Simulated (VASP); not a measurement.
Wanted: the native input for a VASP 6.6.1 run.

- Task: single point
- Functional: PBE
- Dispersion: D3(BJ)
- Potentials or basis: VASP PAW PBE potentials, release 64 (Pt, Se)
- Cutoff: 520 eV
- k mesh: 12 × 12 × 4
- Occupations: fermi-dirac, width 0.02 eV
- Spin: no spin polarisation
- Dipole correction: no
- Further INCAR settings: ALGO = Normal; EDIFF = 1e-06; NBANDS = 18

The structure of PtSe2 lies in POSCAR:

```
PtSe2
1.0
    3.7712516556      0.0000000000      0.0000000000
   -1.8856258278      3.2659997378      0.0000000000
    0.0000000000      0.0000000000      4.8252887245
Pt Se
1 2
Direct
    0.0000000000      0.0000000000      0.0000000000
    0.3333333333      0.6666666667      0.2651881563
    0.6666666667      0.3333333333      0.7348118437
```

The input as run:

INCAR

```
PREC = Accurate
ENCUT = 520
EDIFF = 1E-6
ISMEAR = -1
SIGMA = 0.02
LREAL = F
LASPH = T
NELM = 60
ALGO = Normal
ISIF = 2
LWAVE = F
LCHARG = T
GGA = PE
IVDW = 12
LELF = T
LVHAR = T
NBANDS = 18
```

KPOINTS

```
Automatic mesh
0
Gamma
  12 12 4
```

Potentials or basis: VASP PAW PBE potentials, release 64 (Pt, Se).

Run with:

```sh
$ cat potpaw_PBE.64/Pt/POTCAR potpaw_PBE.64/Se/POTCAR > POTCAR
$ mpirun -np 1 vasp_std > vasp.out
```

Results of the run:

```
Pressure                   : 0.0 GPa
Largest force              : 0.006 eV/Å
Band gap on the k mesh     : zero (bands 11 and 12 overlap by 0.82 eV)
Dispersion energy per atom : -0.490 eV
```

Caveat: spin-orbit coupling is left out, which moves the levels of the heavy elements.

Run time: 38 s on 1 thread of AMD EPYC 9R45 96-Core Processor (Zen 5), on a shared host, peak memory 0.2 GiB.
